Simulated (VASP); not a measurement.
Write the native input for VASP 6.6.1 that does the following.

| Property | Result |
| --- | --- |
| Task | single point |
| Functional | PBE |
| Potentials or basis | VASP PAW PBE potentials, release 64 (Hf_pv, S) |
| Cutoff | 500 eV |
| k mesh | 9 × 9 × 4 |
| Occupations | gaussian, width 0.05 eV |
| Spin | no spin polarisation |
| Dipole correction | no |
| Further INCAR settings | ALGO = Normal; EDIFF = 1e-06; NBANDS = 18 |

The structure of HfS2 lies in POSCAR:

```
HfS2
1.0
    3.5060837335      0.0000000000      0.0000000000
   -1.7530418668      3.0363575810      0.0000000000
    0.0000000000      0.0000000000      6.8420286659
Hf S
1 2
Direct
    0.0000000000      0.0000000000      0.0000000000
    0.6666666667      0.3333333333      0.7886160202
    0.3333333333      0.6666666667      0.2113839798
```

This cell differs from its parent crystal: atoms displaced along a vibrational mode, the cell strained.

One way to write it, as run:

INCAR

```
SYSTEM = HfS2
ALGO = Normal
EDIFF = 1E-6
ENCUT = 500
GGA = PE
GGA_COMPAT = .FALSE.
ISIF = 2
ISMEAR = 0
LASPH = .TRUE.
LCHARG = .FALSE.
LREAL = .FALSE.
LWAVE = .FALSE.
NBANDS = 18
NELM = 120
PREC = Accurate
SIGMA = 0.05
```

KPOINTS

```
k-points
0
G
  9 9 4
  0 0 0
```

Potentials or basis: VASP PAW PBE potentials, release 64 (Hf_pv, S).

Run with:

```bash
$ cat potpaw_PBE.64/Hf_pv/POTCAR potpaw_PBE.64/S/POTCAR > POTCAR
$ mpirun -np 1 vasp_std > vasp.out
```

Results of the run:

- Pressure: 7.8 GPa
- Largest force: 0.818 eV/Å
- Band gap on the k mesh: 0.94 eV (least direct gap 2.02 eV)

Caveat: the cell differs from its parent crystal (atoms displaced along a vibrational mode, the cell strained); the cell stands under pressure; spin-orbit coupling is left out, which moves the levels of the heavy elements; an odd mesh through Γ misses points on the zone boundary, where band edges can lie; this functional lacks dispersion, which binds the layers, so the pressure and a relaxed spacing across them are unreliable.

Run time: 22 s on 1 thread of Intel(R) Xeon(R) 6975P-C (Granite Rapids), with other jobs on the host, peak memory 0.21 GiB.
